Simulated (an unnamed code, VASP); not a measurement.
Given: the input of a run of VASP 6.6.1 on BAs.

INCAR

```
PREC = Accurate ; ENCUT = 520
EDIFF = 1E-6 ; ISMEAR = -1
SIGMA = 0.1 ; LREAL = False
LASPH = True ; NELM = 150
ALGO = Normal ; ISIF = 2
LWAVE = False ; LCHARG = True
ISPIN = 2 ; MAGMOM = 0.5 -0.5 0.5 -0.5 0 0 0 0
LORBIT = 11 ; LELF = True
LVHAR = True ; NBANDS = 30
```

The input KPOINTS:

```
regular mesh
0
Gamma
  6 6 6
```

POSCAR

```
BAs
1.0
    4.7770000000      0.0000000000      0.0000000000
    0.0000000000      4.7770000000      0.0000000000
    0.0000000000      0.0000000000      4.7770000000
As B
4 4
Direct
    0.2500000000      0.2500000000      0.2500000000
    0.2500000000      0.7500000000      0.7500000000
    0.7500000000      0.7500000000      0.2500000000
    0.7500000000      0.2500000000      0.7500000000
    0.0000000000      0.0000000000      0.0000000000
    0.0000000000      0.5000000000      0.5000000000
    0.5000000000      0.0000000000      0.5000000000
    0.5000000000      0.5000000000      0.0000000000
```

Potentials or basis: VASP PAW LDA potentials, release 64 (As, B).

The run is started by

```console
$ cat potpaw_LDA.64/As/POTCAR potpaw_LDA.64/B/POTCAR > POTCAR
$ mpirun -np 1 vasp_std > vasp.out
```

Problem. Translate it to the unnamed code. Potentials there: JTH PAW LDA.

Solution. As run (the cutoff follows the program's own potentials):

The input input.yaml:

```yaml
crystal:
  lattice:
    - [4.777, 0.0, 0.0]
    - [0.0, 4.777, 0.0]
    - [0.0, 0.0, 4.777]
  atoms:
    - { symbol: As, position: [0.25, 0.25, 0.25], spin: 0.5 }
    - { symbol: As, position: [0.25, 0.75, 0.75], spin: -0.5 }
    - { symbol: As, position: [0.75, 0.75, 0.25], spin: 0.5 }
    - { symbol: As, position: [0.75, 0.25, 0.75], spin: -0.5 }
    - { symbol: B, position: [0.0, 0.0, 0.0] }
    - { symbol: B, position: [0.0, 0.5, 0.5] }
    - { symbol: B, position: [0.5, 0.0, 0.5] }
    - { symbol: B, position: [0.5, 0.5, 0.0] }
hamiltonian:
  xc: lda
  pseudopotentials: { kind: paw, xc_functional: lda, accuracy: standard }
magnetization:
  spin_polarized: true
kpoints:
  mp_grid: { grid: [6, 6, 6] }
scf:
  occupations: { method: fermi_dirac, width: 0.1 }
output:
  forces: true
  stress: true
  eigenvalues: true
```

Potentials or basis: JTH PAW LDA.

The run is started by

```console
$ dft run input.yaml --threads 2 --pin off --max-ram 5120MiB --backend cpu --events-out ev --progress --plain --runs-dir out
```

Both were run:

|  | VASP | unnamed code | unnamed code less VASP |
| --- | --- | --- | --- |
| gap on the k mesh at the Fermi level (eV) | 1.13 | 1.14 | +0.009 |
| least direct gap on the mesh (eV) | 1.34 | 1.34 | +0.002 |
| pressure (GPa) | -3.1 | -4.0 | -0.93 |
| net moment per atom (μB) | 0.00 | 0.00 | 0.000 |

LDA's correlation is that of Perdew and Zunger in VASP and of Perdew and Wang (1992) in the unnamed code. VASP's potentials hold 32 valence electrons a cell and the unnamed code's 72, so a difference there can come from the potentials and not from the codes.

Time and hardware:

- unnamed code: 107 s of wall time on 2 threads of an Arm Neoverse N1, started by `dft run input.yaml --threads 2 --pin off --max-ram 5120MiB --backend cpu --events-out ev --progress --plain --runs-dir out`.

Each run was timed once on a host shared with other jobs, which can slow it. A run may also have computed things that aren't shown. The unnamed code was a development build.
